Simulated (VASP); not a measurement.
# CuO (P1) in VASP: further runs, part 2 of 2

VASP 6.6.1. Earlier steps stand in the parts before.

**4. Relaxation of cell and atoms, LDA**

INCAR

```
SYSTEM = CuO
PREC = Accurate
ENCUT = 600
EDIFF = 1E-6
ISMEAR = -1
SIGMA = 0.05
LREAL = .FALSE.
LASPH = .TRUE.
NELM = 80
ALGO = Normal
ISIF = 3
LWAVE = .FALSE.
LCHARG = .FALSE.
GGA = CA
IBRION = 2
NSW = 60
EDIFFG = -0.01
```

KPOINTS

```
regular mesh
0
G
  10 10 6
  0 0 0
```

POSCAR

```
CuO
1.0
    0.0000000000     -2.1165600000     -2.1165600000
   -2.1165600000      0.0000000000     -2.1165600000
    2.1165600000      2.1165600000     -4.2331200000
Cu O
2 2
Direct
    0.5038875400      0.4769880100      0.4880064000
    0.0038875400      0.9769880100      0.9880064000
    0.7461124600      0.7730119900      0.7619936000
    0.2461124600      0.2730119900      0.2619936000
```

Potentials or basis: VASP PAW LDA potentials, release 64 (Cu, O).

Command:

```
$ cat potpaw_LDA.64/Cu/POTCAR potpaw_LDA.64/O/POTCAR > POTCAR
$ mpirun -np 1 vasp_std > vasp.out
```

It took 14 min on 1 thread of Intel Xeon 6975P-C (Granite Rapids), shared host; peak memory 0.37 GiB.

It converged, with:

```yaml
Free_energy: -22.8402 eV
Relaxed_volume: 8.78 Å³/atom
Relaxed_cell: a = 2.914 Å, b = 2.917 Å, c = 5.053 Å, α = 73.31°, β = 73.35°, γ = 60.07°
Space_group_after_relaxing_to_0.1_Å: Fm-3m (No. 225)
Energy_gained_by_relaxing: 85.0 meV/atom
Ionic_steps: 14
Pressure_after_relaxing: 0.0 GPa
Band_gap_on_the_k_mesh: zero (bands 17 and 18 overlap by 1.33 eV)
```

Stress tensor (GPa, compression positive):
```
-0.01 -0.01 -0.05
-0.01  0.01  0.04
-0.05  0.04  0.09
```

The path:
```
step  energy change (eV)  largest force (eV/Å)  pressure (GPa)  volume (Å³)
   1              0.0000                1.0543          -10.40        37.93
   2             -0.2663                0.6760            4.55        34.64
   3             -0.2677                0.6352            6.38        34.37
   4             -0.3346                0.0377            0.28        35.10
   5             -0.3348                0.0108            0.55        35.06
   6             -0.3368                0.0115           -0.45        35.20
   7             -0.3373                0.0200           -0.92        35.27
   8             -0.3371                0.0394           -1.92        35.41
   9             -0.3374                0.0261           -1.11        35.32
  10             -0.3387                0.0286           -0.60        35.23
  11             -0.3396                0.0335            0.03        35.11
  12             -0.3397                0.0348            0.20        35.08
  13             -0.3398                0.0186            0.19        35.10
  14             -0.3399                0.0016            0.03        35.12
```

Final structure:
```cif
data_structure
_symmetry_space_group_name_H-M 'P 1'
_symmetry_Int_Tables_number 1
_cell_length_a 2.9140
_cell_length_b 2.9172
_cell_length_c 5.0530
_cell_angle_alpha 73.314
_cell_angle_beta 73.349
_cell_angle_gamma 60.069
_cell_volume 35.12
loop_
_atom_site_label
_atom_site_type_symbol
_atom_site_fract_x
_atom_site_fract_y
_atom_site_fract_z
_atom_site_occupancy
Cu1 Cu 0.49996 0.50003 0.50001 1
Cu2 Cu 0.99996 0.00003 0.00001 1
O1 O 0.75004 0.74997 0.74999 1
O2 O 0.25004 0.24997 0.24999 1
```

Levels at points of the mesh, in eV from the Fermi level:
```
           k point  band 13  band 14  band 15  band 16  band 17  band 18  band 19  band 20  band 21
(0.00, 0.00, 0.00)    -2.49    -2.01    -2.00    -1.51     0.83     0.84     1.86     5.79    10.20
(0.50, 0.00, 0.00)    -1.63    -1.63    -0.59    -0.59    -0.50    -0.50     7.58     7.58     9.83
(0.00, 0.50, 0.00)    -1.63    -1.63    -0.60    -0.60    -0.50    -0.50     7.58     7.58     9.83
(0.50, 0.50, 0.00)    -1.78    -1.78    -1.53    -1.51     0.83     0.84     5.78     5.88    10.21
(0.00, 0.00, 0.50)    -2.01    -2.01    -0.26    -0.26    -0.25    -0.25     4.61     4.61    12.27
(0.50, 0.00, 0.50)    -1.78    -1.78    -1.53    -1.51     0.83     0.84     5.77     5.89    10.22
(0.00, 0.50, 0.50)    -1.78    -1.78    -1.53    -1.51     0.83     0.84     5.79     5.89    10.20
(0.50, 0.50, 0.50)    -1.63    -1.63    -0.59    -0.59    -0.50    -0.50     7.58     7.58     9.83
```

Caveat: semilocal functionals often make such compounds metallic where correlation or magnetic order opens a gap, which also shifts bond lengths.

**5. Relaxation of cell and atoms, PBE**

INCAR

```
SYSTEM = CuO
PREC = Accurate ; ENCUT = 600
EDIFF = 1E-6 ; ISMEAR = -1
SIGMA = 0.05 ; LREAL = .False.
LASPH = .True. ; NELM = 100
ALGO = Fast ; ISIF = 3
LWAVE = .False. ; LCHARG = .False.
GGA = PE ; IBRION = 2
NSW = 60 ; EDIFFG = -0.01
```

KPOINTS

```
regular mesh
0
Gamma
  10 10 6
  0 0 0
```

POSCAR is that of step 4.

Potentials or basis: VASP PAW PBE potentials, release 64 (Cu, O).

Command:

```
$ cat potpaw_PBE.64/Cu/POTCAR potpaw_PBE.64/O/POTCAR > POTCAR
$ mpirun -np 1 vasp_std > vasp.out
```

It took 48 min on 1 thread of Oxide Virtual Turin-like, shared host; peak memory 0.36 GiB.

Results (log left out):

```
Free energy                           : -19.0866 eV
Relaxed volume                        : 9.56 Å³/atom
Relaxed cell                          : a = 3.000 Å, b = 3.002 Å, c = 5.201 Å, α = 73.21°, β = 73.24°, γ = 60.01°
Space group after relaxing (to 0.1 Å) : Fm-3m (No. 225)
Energy gained by relaxing             : 60.5 meV/atom
Ionic steps                           : 27
Pressure after relaxing               : -0.1 GPa
Largest force after relaxing          : 0.005 eV/Å
Band gap on the k mesh                : zero (bands 17 and 18 overlap by 1.17 eV)
```

Forces on the atoms (eV/Å):
```
Cu  -0.001  0.003 -0.004
Cu  -0.001  0.003 -0.004
O    0.001 -0.003  0.004
O    0.001 -0.003  0.004
```

Step by step:
```csv
step,energy change (eV),largest force (eV/Å),pressure (GPa),volume (Å³)
1,0.0000,1.2481,5.91,37.93
2,-0.1788,0.3351,-5.97,39.87
3,-0.1788,0.3315,-5.76,39.89
4,-0.2360,0.1169,0.18,38.30
5,-0.2366,0.0929,0.69,38.16
6,-0.2366,0.0864,0.86,38.12
7,-0.2393,0.0113,0.22,38.25
8,-0.2395,0.0215,-0.25,38.31
9,-0.2403,0.0266,0.47,38.25
10,-0.2406,0.0293,0.45,38.22
11,-0.2410,0.0360,0.92,38.15
12,-0.2412,0.0334,0.58,38.18
13,-0.2417,0.0300,-0.04,38.26
14,-0.2418,0.0294,0.02,38.29
15,-0.2417,0.0275,-0.68,38.34
16,-0.2418,0.0300,0.04,38.30
17,-0.2418,0.0286,-0.30,38.31
18,-0.2418,0.0297,-0.32,38.31
19,-0.2419,0.0225,-0.01,38.27
20,-0.2419,0.0187,0.09,38.25
21,-0.2419,0.0107,0.53,38.19
22,-0.2419,0.0195,0.11,38.23
23,-0.2420,0.0135,0.23,38.21
24,-0.2420,0.0073,0.17,38.22
25,-0.2421,0.0071,0.15,38.25
26,-0.2421,0.0103,-0.02,38.25
27,-0.2421,0.0052,-0.11,38.25
```

Final structure:
```
Cu O
1.0
    -0.00062   -2.12124   -2.12144
    -2.12311    0.00101   -2.12277
     2.12209    2.12508   -4.24573
Cu O
2 2
Direct
  0.50007 0.49985 0.49992
  0.00007 0.99985 0.99992
  0.74993 0.75015 0.75008
  0.24993 0.25015 0.25008
```

Levels at points of the mesh, in eV from the Fermi level:
```
           k point  band 15  band 16  band 17  band 18  band 19  band 20
(0.00, 0.00, 0.00)    -1.81    -1.38     0.74     0.74     1.41     5.75
(0.50, 0.00, 0.00)    -0.57    -0.57    -0.43    -0.43     7.19     7.19
(0.00, 0.50, 0.00)    -0.58    -0.58    -0.43    -0.43     7.19     7.19
(0.50, 0.50, 0.00)    -1.46    -1.38     0.74     0.74     5.62     5.74
(0.00, 0.00, 0.50)    -0.21    -0.21    -0.21    -0.21     4.19     4.19
(0.50, 0.00, 0.50)    -1.45    -1.38     0.74     0.74     5.62     5.74
(0.00, 0.50, 0.50)    -1.45    -1.38     0.74     0.74     5.62     5.75
(0.50, 0.50, 0.50)    -0.58    -0.58    -0.43    -0.43     7.19     7.19
```

Caveat: semilocal functionals often make such compounds metallic where correlation or magnetic order opens a gap, which also shifts bond lengths. With open d or f shells a metallic result of PBE can be an artefact of self-interaction; +U or a hybrid may open a gap.

**6. Summary**

| task | level | potentials or basis | cell | k mesh | cutoff (eV) | gap on the mesh (eV) | pressure (GPa) | relaxed volume (Å³/atom) | largest force (eV/Å) |
| --- | --- | --- | --- | --- | --- | --- | --- | --- | --- |
| single point | PBE | VASP PAW PBE potentials, release 64 (Cu, O) | a = 2.993, b = 2.993, c = 5.184 Å, angles 73.2, 73.2, 60.0°, 4 atoms | 4 × 4 × 2 | 520 | none | 5.7 | - | 1.28 |
| single point | PBE | VASP PAW PBE potentials, release 64 (Cu, O) | a = 2.953, b = 2.953, c = 5.114 Å, angles 73.2, 73.2, 60.0°, 4 atoms | 10 × 10 × 6 | 520 | none | 14.9 | - | 1.49 |
| relaxation of cell and atoms | LDA | VASP PAW LDA potentials, release 64 (Cu, O) | relaxed from a = 2.993, b = 2.993, c = 5.184 Å, angles 73.2, 73.2, 60.0°, 4 atoms | 10 × 10 × 6 | 600 | none | 0.0 | 8.78 | - |
| relaxation of cell and atoms | PBE | VASP PAW PBE potentials, release 64 (Cu, O) | relaxed from a = 2.993, b = 2.993, c = 5.184 Å, angles 73.2, 73.2, 60.0°, 4 atoms | 10 × 10 × 6 | 600 | none | -0.1 | 9.56 | 0.01 |

Alike in all rows: no spin polarisation; smearing fermi-dirac 0.05 eV.

Caveats: some runs use coarse meshes; semilocal functionals often make such compounds metallic where correlation or magnetic order opens a gap, which also shifts bond lengths; forces of over 1 eV/Å act on the atoms, so gaps and moduli don't describe the material at rest (at least some runs); the stress differs along the axes, from 11 to 21 GPa (at least some runs).

Absolute energies hang on the potentials; compare differences alone.
